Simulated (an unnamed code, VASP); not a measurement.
# Two plane-wave programs on Zn36H3NO36

```
CELL_PARAMETERS angstrom
9.75000 0.00000 0.00000
0.00000 10.41400 0.00000
0.00000 0.00000 22.06736
ATOMIC_POSITIONS crystal
Zn 0.16667 0.00000 0.11329
Zn 0.00000 0.25000 0.15580
Zn 0.99980 0.00192 0.24290
Zn 0.16643 0.25259 0.28223
Zn 0.16870 0.99999 0.37436
Zn 0.00072 0.27218 0.39810
Zn 0.16667 0.50000 0.11329
Zn 0.00000 0.75000 0.15580
Zn 0.99992 0.50361 0.24279
Zn 0.16978 0.75430 0.28434
Zn 0.16589 0.50590 0.37236
Zn 0.00117 0.77226 0.39643
Zn 0.50000 0.00000 0.11329
Zn 0.33333 0.25000 0.15580
Zn 0.33332 0.00217 0.24273
Zn 0.50021 0.25260 0.28223
Zn 0.49794 0.99998 0.37435
Zn 0.33332 0.26997 0.39807
Zn 0.50000 0.50000 0.11329
Zn 0.33333 0.75000 0.15580
Zn 0.33332 0.50301 0.24238
Zn 0.49687 0.75429 0.28434
Zn 0.50077 0.50589 0.37236
Zn 0.33332 0.76405 0.41708
Zn 0.83333 0.00000 0.11329
Zn 0.66667 0.25000 0.15580
Zn 0.66686 0.00192 0.24290
Zn 0.83332 0.25444 0.28223
Zn 0.83333 0.00355 0.37467
Zn 0.66590 0.27218 0.39809
Zn 0.83333 0.50000 0.11329
Zn 0.66667 0.75000 0.15580
Zn 0.66673 0.50361 0.24279
Zn 0.83333 0.75331 0.28157
Zn 0.83331 0.50331 0.37521
Zn 0.66549 0.77227 0.39645
O 0.16667 0.18850 0.11329
O 0.00000 0.43850 0.15580
O 0.99961 0.19188 0.24280
O 0.16695 0.44286 0.28470
O 0.16676 0.19204 0.37021
O 0.00167 0.44795 0.41389
O 0.16667 0.68850 0.11329
O 0.00000 0.93850 0.15580
O 0.00193 0.69287 0.24319
O 0.16662 0.94441 0.28462
O 0.16975 0.69510 0.37094
O 0.00007 0.94758 0.41349
O 0.50000 0.18850 0.11329
O 0.33333 0.43850 0.15580
O 0.33332 0.19206 0.24275
O 0.49969 0.44286 0.28470
O 0.49987 0.19203 0.37021
O 0.33332 0.44637 0.41380
O 0.50000 0.68850 0.11329
O 0.33333 0.93850 0.15580
O 0.33332 0.69179 0.24248
O 0.50002 0.94441 0.28462
O 0.49691 0.69510 0.37094
O 0.33333 0.94548 0.41363
O 0.83333 0.18850 0.11329
O 0.66667 0.43850 0.15580
O 0.66704 0.19188 0.24280
O 0.83333 0.44436 0.28523
O 0.83332 0.19407 0.37033
O 0.66497 0.44791 0.41390
O 0.83333 0.68850 0.11329
O 0.66667 0.93850 0.15580
O 0.66473 0.69287 0.24319
O 0.83333 0.94349 0.28506
O 0.83332 0.69303 0.36980
O 0.66657 0.94761 0.41349
N 0.33336 0.64935 0.49286
H 0.33335 0.55689 0.47355
H 0.24891 0.65873 0.51983
H 0.41781 0.65872 0.51982
```

Alike in both runs: task single point; functional PBE; dispersion D3(BJ); k mesh 1 × 1 × 1; occupations gaussian, width 0.03 eV; no spin polarisation.

|  | VASP | unnamed code |
| --- | --- | --- |
| version | VASP 6.6.1 | unnamed code |
| potentials or method | VASP PAW PBE potentials, release 64 (Zn, O, N, H) | scalar-relativistic, plane waves, PAW |
| plane-wave cutoff (eV) | 520 | 420 |
| valence electrons in the cell | 656 | 656 |

VASP gave:

```
gap on the k mesh at the Fermi level (eV) : 0.70
rms of the force components (eV/Å)        : 0.333
```

What did the unnamed code give for the same quantities?

gap on the k mesh at the Fermi level (eV): 0.72; rms of the force components (eV/Å): 0.342.

Time and hardware:

- unnamed code: 21 s of wall time on 8 threads of an Intel Xeon Platinum 8375C (Ice Lake), started by `dft run input.yaml --threads 8 --pin off --max-ram 15360MiB --backend cpu --events-out ev --progress --plain --runs-dir out`.

Each time is that of a single run on a host shared with other jobs, which can slow it. A time includes anything else that the run computed. The unnamed code was a development build.
